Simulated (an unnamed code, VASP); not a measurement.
**Two plane-wave programs on Al**

```
Al
1.0
     2.92132    0.00000    0.00000
    -1.46066    2.52994    0.00000
     0.00000    0.00000    4.86918
Al
2
Cartesian
  1.4607 0.8433 3.6519
  0.0000 1.6866 1.2173
```

Change from the starting cell: strain +0.025 along x and y, +0.050 along z, atoms carried along.

Alike in both runs: task single point; functional PBEsol; k mesh 24 × 24 × 14; occupations gaussian, width 0.15 eV; no spin polarisation.

|  | VASP | unnamed code |
| --- | --- | --- |
| version | VASP 6.6.1 | unnamed code |
| potentials or method | VASP PAW PBE potentials, release 64 (Al) | scalar-relativistic, plane waves, PAW |
| plane-wave cutoff (eV) | 520 | 420 |
| valence electrons in the cell | 6 | 6 |

```tsv
	VASP	unnamed code	unnamed code less VASP
gap on the k mesh at the Fermi level (eV)	none	none	-
pressure (GPa)	-6.2	-6.2	-0.03
```

VASP's potentials were made for PBE, not for PBEsol. A gap of «none» marks a metal or a gap that the smearing closes.

Time and hardware:

|  | VASP | unnamed code |
| --- | --- | --- |
| wall time | not given | 7.2 s |
| run on | 1 core | 2 threads |
| processor | AMD EPYC 7R43 (Zen 3) | AMD EPYC (Zen 3) |
| launch command | `mpirun -np 1 vasp_std > vasp.out` | `dft run input.yaml --threads 2 --pin off --max-ram 5120MiB --backend cpu --events-out ev --progress --plain --runs-dir out` |

Each time is that of a single run on a host shared with other jobs, which can slow it. A run may also have computed things that aren't shown. The unnamed code was a development build. These times show the scale of the cost.
